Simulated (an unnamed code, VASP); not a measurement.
# Yb: VASP beside the unnamed code

```xyz
1
Lattice="-2.1798 2.1798 2.1798 2.1798 -2.1798 2.1798 2.1798 2.1798 -2.1798" Properties=species:S:1:pos:R:3 pbc="T T T"
Yb    0.0000    0.0000    0.0000
```

Alike in both runs: task single point; functional LDA; k mesh 9 × 9 × 9; occupations fermi-dirac, width 0.05 eV; collinear spin.

|  | VASP | unnamed code |
| --- | --- | --- |
| version | VASP 6.6.1 | unnamed code |
| potentials or method | VASP PAW PBE potentials, release 64 (Yb) | unnamed-code PAW |
| plane-wave cutoff (eV) | 520 | 420 |
| valence electrons in the cell | 24 | 24 |

VASP gave:

| Quantity | Value |
| --- | --- |
| gap on the k mesh at the Fermi level (eV) | none |
| pressure (GPa) | -3.6 |
| net moment per atom (μB) | 0.00 |

Q: Which values does the unnamed code return?

A: gap on the k mesh at the Fermi level (eV): none; pressure (GPa): -4.8; net moment per atom (μB): 0.00.

VASP's potentials were made for PBE, not for LDA. LDA's correlation is that of Perdew and Zunger in VASP and of Perdew and Wang (1992) in the unnamed code. A gap of «none» marks a metal or a gap that the smearing closes.

Neither program's run includes spin-orbit coupling.

Time and hardware:

- unnamed code: 2.9 s of wall time on 2 threads of an Arm Neoverse V1, started by `dft run input.yaml --threads 2 --pin off --max-ram 5632MiB --backend cpu --events-out ev --progress --plain --runs-dir out`.

Each run was timed once on a shared host, so it is rough. A time includes anything else that the run computed. The unnamed code was a development build.
